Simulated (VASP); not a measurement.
# CrSO in VASP: notebook

Aim: see how the results for CrSO move with the level of theory and the settings. Levels: PBE, r2SCAN. Tasks: single point.

Program: VASP 6.6.1. These are calculated values, not measurements. Logs are shortened: lines on timing, memory, paths and dates and some standing lists are left out, and cuts for length are marked.

## (1) The cell of the first run

The cell holds a slab with vacuum, 3 atoms: a = 2.924 Å, b = 2.924 Å, c = 29.044 Å, α = 90.00°, β = 90.00°, γ = 120.00°.

## (2) Single point, PBE

Input file INCAR:

```
SYSTEM = CrSO
PREC = Accurate
ENCUT = 520
EDIFF = 1E-6
ISMEAR = -1
SIGMA = 0.02
LREAL = .FALSE.
LASPH = .TRUE.
NELM = 100
ALGO = Normal
ISIF = 2
LWAVE = .FALSE.
LCHARG = .FALSE.
LDIPOL = .TRUE.
IDIPOL = 3
DIPOL = 0.5 0.5 0.310
GGA = PE
NBANDS = 19
```

Input file KPOINTS:

```
regular mesh
0
G
  12 12 1
  0 0 0
```

Input file POSCAR:

```
CrSO
1.0
    2.9244210365      0.0000000000      0.0000000000
   -1.4622105182      2.5326229090      0.0000000000
    0.0000000000      0.0000000000     29.0441106616
Cr O S
1 1 1
Direct
    0.0000000000      0.0000000000      0.3176355810
    0.3333333333      0.6666666667      0.3480537086
    0.6666666667      0.3333333333      0.2639311871
```

Potentials or basis: VASP PAW PBE potentials, release 64 (Cr_pv, O, S).

On the command line:

```
cat potpaw_PBE.64/Cr_pv/POTCAR potpaw_PBE.64/O/POTCAR potpaw_PBE.64/S/POTCAR > POTCAR
mpirun -np 1 vasp_std > vasp.out
```

OUTCAR:

```text
SYSTEM = CrSO
   PREC = Accurate
   ENCUT = 520
   EDIFF = 1E-6
   ISMEAR = -1
   LREAL = .FALSE.
   LASPH = .TRUE.
   NELM = 100
   ISIF = 2
   GGA = PE

 ion  position               nearest neighbor table
   1  0.000  0.000  0.318-   2 1.91   2 1.91   2 1.91   3 2.30   3 2.30   3 2.30
   2  0.333  0.667  0.348-   1 1.91   1 1.91   1 1.91
   3  0.667  0.333  0.264-   1 2.30   1 2.30   1 2.30

  LATTYP: Found a hexagonal cell.
 ALAT       =     2.9244210365
 C/A-ratio  =     9.9315763015

  Lattice vectors:

 A1 = (   2.9244210365,   0.0000000000,   0.0000000000)
 A2 = (  -1.4622105182,   2.5326229090,   0.0000000000)
 A3 = (   0.0000000000,   0.0000000000,  29.0441106616)

Analysis of symmetry for initial positions (statically):
=====================================================================
 Subroutine PRICEL returns:
 Original cell was already a primitive cell.

 Routine SETGRP: Setting up the symmetry group for a
 hexagonal supercell.

 Subroutine GETGRP returns: Found  6 space group operations
 (whereof  6 operations were pure point group operations)
 out of a pool of 24 trial point group operations.

The static configuration has the point symmetry C_3v.

Analysis of symmetry for dynamics (positions and initial velocities):
=====================================================================
 Subroutine PRICEL returns:
 Original cell was already a primitive cell.

 Routine SETGRP: Setting up the symmetry group for a
 hexagonal supercell.

 Subroutine GETGRP returns: Found  6 space group operations
 (whereof  6 operations were pure point group operations)
 out of a pool of 24 trial point group operations.

The dynamic configuration has the point symmetry C_3v.

 Subroutine INISYM returns: Found  6 space group operations
 (whereof  6 operations are pure point group operations),
 and found     1 'primitive' translations

----------------------------------------------------------------------------------------

                                     Primitive cell

  volume of cell :     215.1139

  direct lattice vectors                    reciprocal lattice vectors
     2.924421037  0.000000000  0.000000000     0.341948026  0.197423785  0.000000000
    -1.462210518  2.532622909  0.000000000     0.000000000  0.394847569  0.000000000
     0.000000000  0.000000000 29.044110662     0.000000000  0.000000000  0.034430388

  length of vectors
     2.924421037  2.924421037 29.044110662     0.394847569  0.394847569  0.034430388

  position of ions in fractional coordinates (direct lattice)
     0.000000000  0.000000000  0.317635581
     0.333333333  0.666666667  0.348053709
     0.666666667  0.333333333  0.263931187

  ion indices of the primitive-cell ions
   primitive index   ion index
                 1           1
                 2           2
                 3           3

----------------------------------------------------------------------------------------

 KPOINTS: regular mesh

Automatic generation of k-mesh.
 Grid dimensions read from file:
 generate k-points for:   12   12    1

 Generating k-lattice:

  Cartesian coordinates                     Fractional coordinates (reciprocal lattice)
     0.028495669  0.016451982  0.000000000     0.083333333  0.000000000  0.000000000
     0.000000000  0.032903964  0.000000000     0.000000000  0.083333333  0.000000000
     0.000000000  0.000000000  0.034430388     0.000000000  0.000000000  1.000000000

  Length of vectors
     0.032903964  0.032903964  0.034430388

  Shift w.r.t. Gamma in fractional coordinates (k-lattice)
     0.000000000  0.000000000  0.000000000

 Subroutine IBZKPT returns following result:
 ===========================================

 Found     19 irreducible k-points:

 Following reciprocal coordinates:
            Coordinates               Weight
  0.000000  0.000000  0.000000      1.000000
  0.083333  0.000000  0.000000      6.000000
  0.166667  0.000000  0.000000      6.000000
  0.250000  0.000000  0.000000      6.000000
  0.333333  0.000000  0.000000      6.000000
  0.416667  0.000000  0.000000      6.000000
[... 11 lines left out ...]
  0.333333  0.250000  0.000000     12.000000
  0.333333  0.333333  0.000000      2.000000
   k-points           NKPTS =     19   k-points in BZ     NKDIM =     19   number of bands    NBANDS=     19
   number of dos      NEDOS =    301   number of ions     NIONS =      3
   total plane-waves  NPLWV = 124416
   dimension x,y,z NGX =    24 NGY =   24 NGZ =  216
   dimension x,y,z NGXF=    48 NGYF=   48 NGZF=  432
   ions per type =               1   1   1
   NGX,Y,Z   is equivalent  to a cutoff of  13.64, 13.64, 12.36 a.u.
   NGXF,Y,Z  is equivalent  to a cutoff of  27.29, 27.29, 24.73 a.u.
 SYSTEM =  CrSO
   PREC   = accura    normal or accurate (medium, high low for compatibility)
   ISTART =      0    job   : 0-new  1-cont  2-samecut
   ICHARG =      2    charge: 1-file 2-atom 10-const
   ISPIN  =      1    spin polarized calculation?
   LNONCOLLINEAR =      F non collinear calculations
   LSORBIT =      F    spin-orbit coupling
   LASPH  =      T    aspherical Exc in radial PAW
   ENCUT  =  520.0 eV  38.22 Ry    6.18 a.u.   5.44  5.44 54.00*2*pi/ulx,y,z
   NELM   =    100;   NELMIN=  2; NELMDL= -5     # of ELM steps
   EDIFF  = 0.1E-05   stopping-criterion for ELM
   LREAL  =      F    real-space projection
   EDIFFG = 0.1E-04   stopping-criterion for IOM
   NSW    =      0    number of steps for IOM
   IBRION =     -1    ionic relax: 0-MD 1-quasi-New 2-CG
   NFREE  =      0    steps in history (QN), initial steepest desc. (CG)
   ISIF   =      2    stress and relaxation
   ISYM   =      2    0-nonsym 1-usesym 2-fastsym
   POTIM  = 0.5000    time-step for ionic-motion
   TEBEG  =    0.0;   TEEND  =   0.0 temperature during run
   PSTRESS=    0.0 pullay stress
   NELECT =      24.0000    total number of electrons
   NUPDOWN=      -1.0000    fix difference up-down
   EMIN   =  10.00;   EMAX   =-10.00  energy-range for DOS
   EFERMI =   0.00;   METHOD = LEGACY
   ISMEAR =    -1;   SIGMA  =   0.02  broadening in eV -4-tet -1-fermi 0-gaus
   EFERMI_NEDOS =   21; number of points for ismear=-14 and -15
   IALGO  =     38    algorithm
   IMIX   =      4    mixing-type and parameters
     AMIX     =   0.40;   BMIX     =  1.00
     AMIX_MAG =   1.60;   BMIX_MAG =  1.00
  volume/ion in A,a.u.               =      71.70       483.89
  Fermi-wavevector in a.u.,A,eV,Ry     =   0.788114  1.489320  8.450902  0.621124
  Thomas-Fermi vector in A             =   1.892990
   LORBIT       =      0    0 simple, 1 ext, 2 COOP (PROOUT), +10 PAW based schemes
   GGA     = PE    functional components
   LHFCALC =     F    Hartree Fock is set to
   AEXX    =    0.0000 exact exchange contribution
   IVDW    =     0    specifies the selected vdW correction
   LEPSILON=     F    determine dielectric tensor
   LRPA    =     F    only Hartree local field effects (RPA)
 non-spin polarized calculation
  energy-cutoff  :      520.00
  volume of cell :      215.11
 maximum number of plane-waves:      5893
 NGX is ok and might be reduce to    24
   NGX = 11   NGY = 11   NGZ =109

 dipolmoment           0.000000      0.000000     -0.025162 electrons x Angstroem

 number of electron      23.9999997 magnetization

 dipolmoment           0.000000      0.000000      0.044015 electrons x Angstroem

 Free energy of the ion-electron system (eV)
  ---------------------------------------------------
  ext. energy  EPLUGINS =         0.00000000
  ---------------------------------------------------
  free energy    TOTEN  =       -21.54187579 eV

  energy without entropy =      -21.54138100  energy(sigma->0) =      -21.54162839

 E-fermi :  -3.2683     XC(G=0):  -2.3570

 val. band max:       -3.3830026859   @ k =   0.3333   0.3333   0.0000
 cond. band min:      -3.2659994720   @ k =   0.3333   0.3333   0.0000
 fundamental gap:      0.1170032138
 Fermi energy:        -3.2683445267

 k-point     1 :       0.0000    0.0000    0.0000
  band No.  band energies     occupation
      1     -47.2480      2.00000
      2     -47.2441      2.00000
      3     -47.2441      2.00000
      4     -22.8998      2.00000
      5     -18.4582      2.00000
      6      -9.7637      2.00000
[... 11 lines left out ...]
     18       1.8544      0.00000
     19       2.1454      0.00000

 k-point     2 :       0.0833    0.0000    0.0000
  band No.  band energies     occupation
      1     -47.2603      2.00000
      2     -47.2475      2.00000
      3     -47.2444      2.00000
      4     -22.8512      2.00000
      5     -18.3612      2.00000
      6      -9.6862      2.00000
[... 11 lines left out ...]
     18       2.0226      0.00000
     19       2.3306      0.00000

 k-point     3 :       0.1667    0.0000    0.0000
  band No.  band energies     occupation
      1     -47.3018      2.00000
      2     -47.2567      2.00000
      3     -47.2372      2.00000
      4     -22.7213      2.00000
      5     -18.0720      2.00000
      6      -9.5508      2.00000
[... 11 lines left out ...]
     18       2.5162      0.00000
     19       2.8324      0.00000

 k-point     4 :       0.2500    0.0000    0.0000
  band No.  band energies     occupation
      1     -47.3581      2.00000
      2     -47.2693      2.00000
      3     -47.2272      2.00000
      4     -22.5517      2.00000
      5     -17.6031      2.00000
      6      -9.6090      2.00000
[... 11 lines left out ...]
     18       2.9486      0.00000
     19       3.3278      0.00000

 k-point     5 :       0.3333    0.0000    0.0000
  band No.  band energies     occupation
      1     -47.4139      2.00000
      2     -47.2818      2.00000
      3     -47.2172      2.00000
      4     -22.3921      2.00000
      5     -17.0043      2.00000
      6      -9.7511      2.00000
[... 11 lines left out ...]
     18       3.4012      0.00000
     19       4.2181      0.00000

 k-point     6 :       0.4167    0.0000    0.0000
  band No.  band energies     occupation
      1     -47.4544      2.00000
      2     -47.2909      2.00000
      3     -47.2099      2.00000
      4     -22.2822      2.00000
      5     -16.4213      2.00000
      6     -10.3261      2.00000
[... 11 lines left out ...]
     18       3.2466      0.00000
     19       3.9632      0.00000

 k-point     7 :       0.5000    0.0000    0.0000
  band No.  band energies     occupation
      1     -47.4692      2.00000
      2     -47.2943      2.00000
      3     -47.2072      2.00000
      4     -22.2435      2.00000
      5     -16.1543      2.00000
      6     -10.7222      2.00000
[... 11 lines left out ...]
     18       2.9828      0.00000
     19       3.7804      0.00000

 k-point     8 :       0.0833    0.0833    0.0000
  band No.  band energies     occupation
      1     -47.2879      2.00000
      2     -47.2546      2.00000
      3     -47.2395      2.00000
      4     -22.7619      2.00000
      5     -18.1679      2.00000
      6      -9.5682      2.00000
[... 146 lines left out ...]
 k-point    15 :       0.3333    0.1667    0.0000
  band No.  band energies     occupation
      1     -47.4406      2.00000
      2     -47.3234      2.00000
      3     -47.2073      2.00000
      4     -22.2437      2.00000
      5     -16.2203      2.00000
      6      -9.9938      2.00000
[... 11 lines left out ...]
     18       3.6700      0.00000
     19       5.5644      0.00000

 k-point    16 :       0.4167    0.1667    0.0000
  band No.  band energies     occupation
      1     -47.4504      2.00000
      2     -47.3294      2.00000
      3     -47.2050      2.00000
      4     -22.2109      2.00000
      5     -15.9795      2.00000
      6     -10.3364      2.00000
[... 11 lines left out ...]
     18       3.3797      0.00000
     19       6.1754      0.00000

 k-point    17 :       0.2500    0.2500    0.0000
  band No.  band energies     occupation
      1     -47.4272      2.00000
      2     -47.3370      2.00000
      3     -47.2073      2.00000
      4     -22.2438      2.00000
      5     -16.2412      2.00000
      6      -9.4970      2.00000
[... 11 lines left out ...]
     18       4.0536      0.00000
     19       5.5330      0.00000

 k-point    18 :       0.3333    0.2500    0.0000
  band No.  band energies     occupation
      1     -47.4298      2.00000
      2     -47.3593      2.00000
      3     -47.2036      2.00000
      4     -22.1924      2.00000
      5     -15.8766      2.00000
      6      -9.8420      2.00000
[... 11 lines left out ...]
     18       3.9405      0.00000
     19       5.9182      0.00000

 k-point    19 :       0.3333    0.3333    0.0000
  band No.  band energies     occupation
      1     -47.4132      2.00000
      2     -47.3851      2.00000
      3     -47.2023      2.00000
      4     -22.1740      2.00000
      5     -15.7415      2.00000
      6      -9.5282      2.00000
[... 11 lines left out ...]
     18       4.3628      0.00000
     19       5.1223      0.00000

------------------------ aborting loop because EDIFF is reached ----------------------------------------

 vacuum level on the upper side and lower side of the slab       (xc-potential included)         0.520        -0.536

  FORCE on cell =-STRESS in cart. coord.  units (eV):
  Direction    XX          YY          ZZ          XY          YZ          ZX
  --------------------------------------------------------------------------------------
  -------------------------------------------------------------------------------------
  Total        0.5665222      0.5665222      0.9193811      0.0000000      0.0000000     -0.0000000
  in kB        4.2194809      4.2194809      6.8475886      0.0000000      0.0000000     -0.0000000
  external PRESSURE =       5.0955168 kB  Pullay stress =       0.0000000 kB

 VOLUME and BASIS-vectors are now :
 -----------------------------------------------------------------------------
  energy-cutoff  :      520.00
  volume of cell :      215.11
      direct lattice vectors                 reciprocal lattice vectors
     2.924421037  0.000000000  0.000000000     0.341948026  0.197423785  0.000000000
    -1.462210518  2.532622909  0.000000000     0.000000000  0.394847569  0.000000000
     0.000000000  0.000000000 29.044110662     0.000000000  0.000000000  0.034430388

 POSITION                                       TOTAL-FORCE (eV/Angst)
 -----------------------------------------------------------------------------------
      0.00000      0.00000      9.22544         0.000000     -0.000000     -0.056641
     -0.00000      1.68842     10.10891        -0.000000      0.000000      0.427966
      1.46221      0.84421      7.66565        -0.000000     -0.000000     -0.371326
 -----------------------------------------------------------------------------------
    total drift:                                0.000000     -0.000001      0.000725

  FREE ENERGIE OF THE ION-ELECTRON SYSTEM (eV)
  ---------------------------------------------------
  free  energy   TOTEN  =       -21.5418757916 eV

  energy  without entropy=      -21.5413809959  energy(sigma->0) =      -21.54162839

 vacuum level on the upper side and lower side of the slab         2.729         1.654
```

It took 90 s on 1 thread of Intel Xeon Platinum 8488C (Sapphire Rapids), shared host; peak memory 0.36 GiB.

Results:

* Free energy: -21.5419 eV
* Largest force: 0.428 eV/Å
* Band gap on the k mesh: zero (band 12 reaches -3.19 eV, above the bottom of band 13 at -3.27 eV)

Forces on the atoms (eV/Å):
```
Cr   0.000  0.000 -0.057
O    0.000  0.000  0.428
S    0.000  0.000 -0.371
```

Levels at points of the mesh, in eV from the Fermi level:
```
           k point  band 10  band 11  band 12  band 13  band 14  band 15
(0.00, 0.00, 0.00)    -0.84    -0.84     0.07     0.07     0.38     3.30
(0.50, 0.00, 0.00)    -3.48    -1.99    -0.58     0.24     0.39     2.72
```

Caveat: the run has no spin polarisation; semilocal functionals often make such compounds metallic where correlation or magnetic order opens a gap, which also shifts bond lengths.

## (3) Single point, r2SCAN

POSCAR is that of step 2.

Input file INCAR.step1:

```
SYSTEM = CrSO
PREC     = Accurate       ! precision mode
ENCUT    = 520            ! plane-wave cutoff, eV
ISMEAR   = -1             ! smearing method
SIGMA    = 0.02           ! smearing width, eV
LREAL    = .False.        ! projectors in reciprocal space
LASPH    = .True.         ! aspherical terms in the spheres
NELM     = 60             ! most SCF steps
LDIPOL   = .True.       
IDIPOL   = 3            
DIPOL    = 0.5 0.5 0.310
NBANDS   = 19             ! bands
GGA      = PE             ! functional
ALGO     = Normal         ! electronic algorithm
EDIFF    = 1E-4           ! SCF threshold, eV
LWAVE    = .True.         ! write WAVECAR
LCHARG   = .False.        ! write CHGCAR
```

Input file INCAR.step2:

```
SYSTEM = CrSO
PREC     = Accurate       ! precision mode
ENCUT    = 520            ! plane-wave cutoff, eV
EDIFF    = 1E-7           ! SCF threshold, eV
ISMEAR   = -1             ! smearing method
SIGMA    = 0.02           ! smearing width, eV
LREAL    = .False.        ! projectors in reciprocal space
LASPH    = .True.         ! aspherical terms in the spheres
NELM     = 60             ! most SCF steps
ALGO     = Normal         ! electronic algorithm
ISIF     = 2              ! what is computed and relaxed
LWAVE    = .False.        ! write WAVECAR
LCHARG   = .False.        ! write CHGCAR
LDIPOL   = .True.       
IDIPOL   = 3            
DIPOL    = 0.5 0.5 0.310
METAGGA  = R2SCAN         ! meta-GGA
LMIXTAU  = .True.       
NBANDS   = 19             ! bands
ISTART   = 1
```

Input file KPOINTS:

```
Automatic mesh
0
Gamma
  12 12 1
  0 0 0
```

Potentials or basis: VASP PAW PBE potentials, release 64 (Cr_pv, O, S).

On the command line:

```
cat potpaw_PBE.64/Cr_pv/POTCAR potpaw_PBE.64/O/POTCAR potpaw_PBE.64/S/POTCAR > POTCAR
cp INCAR.step1 INCAR
mpirun -np 1 vasp_std > vasp.out
cp INCAR.step2 INCAR
mpirun -np 1 vasp_std > vasp.out
```

Wall time 8.1 min (1 thread of Intel Xeon Platinum 8488C (Sapphire Rapids), shared host); peak memory 0.44 GiB.

The run converged. Its results:

```
Free energy            : -31.9288 eV
Largest force          : 0.095 eV/Å
Band gap on the k mesh : zero (filled and empty bands touch)
```

Forces in eV/Å, atoms in the order of the input:
```
Cr   0.000  0.000 -0.095
O    0.000  0.000  0.076
S    0.000  0.000  0.018
```

Levels at points of the mesh, in eV from the Fermi level:
| k point | band 10 | band 11 | band 12 | band 13 | band 14 | band 15 |
| --- | --- | --- | --- | --- | --- | --- |
| (0.00, 0.00, 0.00) | -0.96 | -0.96 | 0.01 | 0.01 | 0.41 | 2.19 |
| (0.50, 0.00, 0.00) | -3.74 | -2.20 | -0.62 | 0.24 | 0.40 | 2.19 |

Caveat: the PAW data sets were made with another functional, which shifts forces and pressure a little; the run has no spin polarisation; semilocal functionals often make such compounds metallic where correlation or magnetic order opens a gap, which also shifts bond lengths. Spin polarisation is off, so any magnetic state and its effect on volume and gap are missing.
